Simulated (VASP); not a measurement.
NaHF2:

```xyz
4
Lattice="1.7284 0.9979 4.6389 -1.7284 0.9979 4.6389 0.0000 -1.9958 4.6389" Properties=species:S:1:pos:R:3 pbc="T T T"
Na    0.0000    0.0000    0.0000
H     0.0000    0.0000    6.9583
F     0.0000    0.0000    5.7058
F     0.0000    0.0000    8.2108
```

| Quantity | Value |
| --- | --- |
| Program | VASP 6.6.1 |
| Task | relaxation of cell and atoms |
| Functional | LDA |
| Potentials or basis | VASP PAW LDA potentials, release 64 (Na_pv, H, F) |
| Cutoff | 600 eV |
| k mesh | 6 × 6 × 6 |
| Occupations | gaussian, width 0.1 eV |
| Spin | no spin polarisation |

At the start: pressure -7.1 GPa; volume 12.00 Å³/atom.

Problem. How do energy, volume and symmetry change on relaxing?

Solution. Over 14 steps the energy falls by 73.5 meV/atom and the volume is 10.94 Å³/atom (-8.9 %); space group R-3m (No. 166, to 0.1 Å) before and after.

Step by step:
```
step  energy change (eV)  largest force (eV/Å)  pressure (GPa)  volume (Å³)
   1              0.0000                2.1316           -7.14        48.01
   2             -0.1434                2.2783            4.48        44.33
   3             -0.2770                0.0491           -1.45        45.70
   4             -0.2773                0.0199           -1.26        45.65
   5             -0.2772                0.0840           -1.09        45.60
   6             -0.2826                0.0498           -0.70        45.03
   7             -0.2879                0.0186            0.12        43.97
   8             -0.2883                0.0419            0.38        43.63
   9             -0.2902                0.1441            0.00        43.70
  10             -0.2907                0.2261           -0.32        43.75
  11             -0.2915                0.1983           -0.31        43.75
  12             -0.2932                0.1118           -0.30        43.75
  13             -0.2938                0.0671           -0.21        43.74
  14             -0.2941                0.0035           -0.24        43.74
```

Final structure:
```yaml
crystal:
  lattice:
    - [1.66896, 0.96358, 4.53311]
    - [-1.66896, 0.96358, 4.53311]
    - [0.00000, -1.92715, 4.53311]
  atoms:
    - { symbol: Na, position: [0.00000, 0.00000, 0.00000] }
    - { symbol: H, position: [0.50000, 0.50000, 0.50000] }
    - { symbol: F, position: [0.41621, 0.41621, 0.41621] }
    - { symbol: F, position: [0.58379, 0.58379, 0.58379] }
```

The LDA cell relaxation behind this (4 atoms in its input) needed 6.4 min of wall time on one MPI rank of Intel Xeon (Emerald Rapids). Launch command: `mpirun -np 1 vasp_std > vasp.out`. The host was shared with other jobs, which can slow a run.
